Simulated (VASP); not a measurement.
Crystal: CdS.

```
Cd S
1.0
     0.00000    2.91650    2.91650
     2.91650    0.00000    2.91650
     2.91650    2.91650    0.00000
Cd S
1 1
Direct
  0.00000 0.00000 0.00000
  0.75000 0.75000 0.75000
```

| Quantity | Value |
| --- | --- |
| Program | VASP 6.6.1 |
| Task | relaxation of cell and atoms |
| Functional | LDA |
| Potentials or basis | VASP PAW LDA potentials, release 64 (Cd, S) |
| Cutoff | 600 eV |
| k mesh | 14 × 14 × 14 |
| Occupations | fermi-dirac, width 0.08 eV |
| Spin | no spin polarisation |

At the start: pressure -2.0 GPa; volume 24.81 Å³/atom.

Question: How do energy, volume and symmetry change on relaxing?

Answer: Over 7 steps the energy falls by 5.1 meV/atom and the volume is 24.03 Å³/atom (-3.1 %); space group F-43m (No. 216, to 0.1 Å) before and after.

Step by step:
| step | energy change (eV) | largest force (eV/Å) | pressure (GPa) | volume (Å³) |
| --- | --- | --- | --- | --- |
| 1 | 0.0000 | 0.0000 | -2.01 | 49.62 |
| 2 | -0.0083 | 0.0000 | 0.91 | 47.41 |
| 3 | -0.0102 | 0.0000 | -0.02 | 48.04 |
| 4 | -0.0102 | 0.0000 | 0.03 | 48.01 |
| 5 | -0.0102 | 0.0000 | 0.03 | 48.04 |
| 6 | -0.0102 | 0.0000 | -0.12 | 48.13 |
| 7 | -0.0102 | 0.0000 | 0.00 | 48.06 |

Final structure:
```
CELL_PARAMETERS angstrom
0.00000 2.88567 2.88567
2.88567 0.00000 2.88567
2.88567 2.88567 0.00000
ATOMIC_POSITIONS crystal
Cd 0.00000 0.00000 0.00000
S 0.75000 0.75000 0.75000
```

Time and hardware: the LDA cell relaxation behind this (2 atoms in its input) needed 6.9 min of wall time on one MPI rank of virtual AMD Turin. Launch command: `mpirun -np 1 vasp_std > vasp.out`. The host was shared, so the time is rough.
